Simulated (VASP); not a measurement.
## AgBr: single point with PBEsol

The system is AgBr.

```
Ag Br
1.0
     0.00000    2.96299    2.96299
     2.96299    0.00000    2.96299
     2.96299    2.96299    0.00000
Ag Br
1 1
Direct
  0.00000 0.00000 0.00000
  0.50000 0.50000 0.50000
```

This cell differs from its parent crystal: I replaced by Br, lengths x 0.960, strained.

| Quantity | Value |
| --- | --- |
| Program | VASP 6.6.1 |
| Task | single point |
| Functional | PBEsol |
| Potentials or basis | VASP PAW PBE potentials, release 64 (Ag, Br) |
| Cutoff | 500 eV |
| k mesh | 10 × 10 × 10 |
| Occupations | gaussian, width 0.02 eV |
| Spin | no spin polarisation |

```yaml
Pressure: -4.8 GPa
Band_gap_on_the_k_mesh: 0.54 eV (least direct gap 2.16 eV)
```

Levels at points of the mesh, in eV from the valence-band top:
```
           k point  band 6  band 7  band 8  band 9  band 10  band 11  band 12  band 13
(0.00, 0.00, 0.00)   -2.45   -1.62   -1.62   -1.62     0.54     9.83     9.83     9.83
(0.50, 0.00, 0.00)   -2.20   -1.90    0.00    0.00     3.80     5.97     6.80     6.80
(0.50, 0.50, 0.00)   -2.32   -2.12   -2.12   -2.08     1.66     7.06     8.53    10.45
```

Wall time 34 s on 1 thread of AMD EPYC 7R43 64-Core Processor (Zen 3) (shared host), peak memory 0.15 GiB.

Caveat: the cell differs from its parent crystal (I replaced by Br, lengths x 0.960, strained); the cell stands under tension; semilocal functionals underestimate gaps, and a narrow one can read as zero; the PAW data sets were made with another functional, which shifts forces and pressure a little. A k mesh can miss the band edges.
